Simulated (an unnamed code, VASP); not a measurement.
Mg2C: VASP beside the unnamed code

Contents of POSCAR:

```
Mg2C
1.0
    0.0000000000      2.6960324244      2.7109450228
    2.6960324244      0.0000000000      2.7109450228
    2.6960324244      2.6960324244      0.0000000000
C Mg
1 2
Direct
    0.0000000000      0.0000000000      0.0000000000
    0.2500000000      0.2500000000      0.2500000000
    0.7500000000      0.7500000000      0.7500000000
```

INCAR.step1

```
SYSTEM = Mg2C
PREC     = Accurate       ! precision mode
ENCUT    = 520            ! plane-wave cutoff, eV
EDIFF    = 1E-5           ! SCF threshold, eV
ISMEAR   = 0              ! smearing method
SIGMA    = 0.01           ! smearing width, eV
LREAL    = .FALSE.        ! projectors in reciprocal space
LASPH    = .TRUE.         ! aspherical terms in the spheres
NELM     = 100            ! most SCF steps
ALGO     = Normal         ! electronic algorithm
ISIF     = 2              ! what is computed and relaxed
LWAVE    = .TRUE.         ! write WAVECAR
NBANDS   = 11             ! bands
GGA      = PE             ! functional
```

Contents of INCAR.step2:

```
SYSTEM = Mg2C
PREC     = Accurate       ! precision mode
ENCUT    = 520            ! plane-wave cutoff, eV
EDIFF    = 1E-6           ! SCF threshold, eV
ISMEAR   = 0              ! smearing method
SIGMA    = 0.01           ! smearing width, eV
LREAL    = .FALSE.        ! projectors in reciprocal space
LASPH    = .TRUE.         ! aspherical terms in the spheres
NELM     = 100            ! most SCF steps
ALGO     = Normal         ! electronic algorithm
ISIF     = 2              ! what is computed and relaxed
LWAVE    = .FALSE.        ! write WAVECAR
LCHARG   = .TRUE.         ! write CHGCAR
GGA      = PE             ! functional
LHFCALC  = .TRUE.         ! exact exchange
HFSCREEN = 0.2079         ! screening, 1/A
PRECFOCK = Normal       
LELF     = .TRUE.         ! ELF
LVHAR    = .TRUE.       
NBANDS   = 11             ! bands
ISTART   = 1
```

The input KPOINTS:

```
Automatic mesh
0
G
  6 6 6
  0 0 0
```

Input for the unnamed code:

```yaml
crystal:
  lattice:
    - [0.0, 2.6960324244, 2.7109450228]
    - [2.6960324244, 0.0, 2.7109450228]
    - [2.6960324244, 2.6960324244, 0.0]
  atoms:
    - { symbol: C, position: [0.0, 0.0, 0.0] }
    - { symbol: Mg, position: [0.25, 0.25, 0.25] }
    - { symbol: Mg, position: [0.75, 0.75, 0.75] }
kpoints:
  mp_grid: { grid: [6, 6, 6] }
  band_path:
    path:
      - [0.0, 0.0, 0.0]
      - [0.5, 0.0, 0.5]
      - [0.625, 0.25, 0.625]
      - [0.375, 0.375, 0.75]
      - [0.5, 0.5, 0.5]
      - [0.5, 0.25, 0.75]
      - [0.059896, 0.059896, 0.119792]
      - [0.0, 0.5, 0.5]
    npoints: 1
hamiltonian:
  xc: hse06
scf:
  occupations: { method: fixed }
  n_extra_bands: 4
output:
  forces: true
  stress: true
  eigenvalues: true
```

Change from the starting cell: epitaxial_xy strain -0.6%.

Alike in both runs: task single point; functional HSE06; k mesh 6 × 6 × 6; no spin polarisation.

```csv
,VASP,unnamed code
version,VASP 6.6.1,unnamed code
potentials or method,"VASP PAW PBE potentials, release 64 (C, Mg)","plane waves, PAW"
plane-wave cutoff (eV),520,420
occupations,"gaussian, width 0.01 eV",fixed
valence electrons in the cell,8,24
```

The unnamed code gave:

- gap on the k mesh at the Fermi level (eV): 1.39
- pressure (GPa): 0.7
- traceless stress, the component that is largest in VASP (GPa): -1.12

Question: What did VASP give for the same quantities?

Answer: gap on the k mesh at the Fermi level (eV): 1.38; pressure (GPa): 0.5; traceless stress, the component that is largest in VASP (GPa): -1.13.

VASP's potentials hold 8 valence electrons a cell and the unnamed code's 24, so a difference there can come from the potentials and not from the codes. The unnamed code's warnings: stress exchange threshold loose, stress scf threshold loose.

Time and hardware:

|  | VASP | unnamed code |
| --- | --- | --- |
| wall time | not given | 24 s |
| run on | 1 core | 4 threads |
| processor | Intel Xeon Platinum 8259CL (Skylake/Cascade Lake) | not recorded |
| launch command | `mpirun -np 1 vasp_std > vasp.out` | `dft run input.yaml --threads 4 --pin off --max-ram 3686MiB --backend cpu --events-out ev --progress --plain --runs-dir out` |

Each run was timed once on a shared host, so it is rough. A time includes anything else that the run computed. The unnamed code was a development build. These times show the scale of the cost.
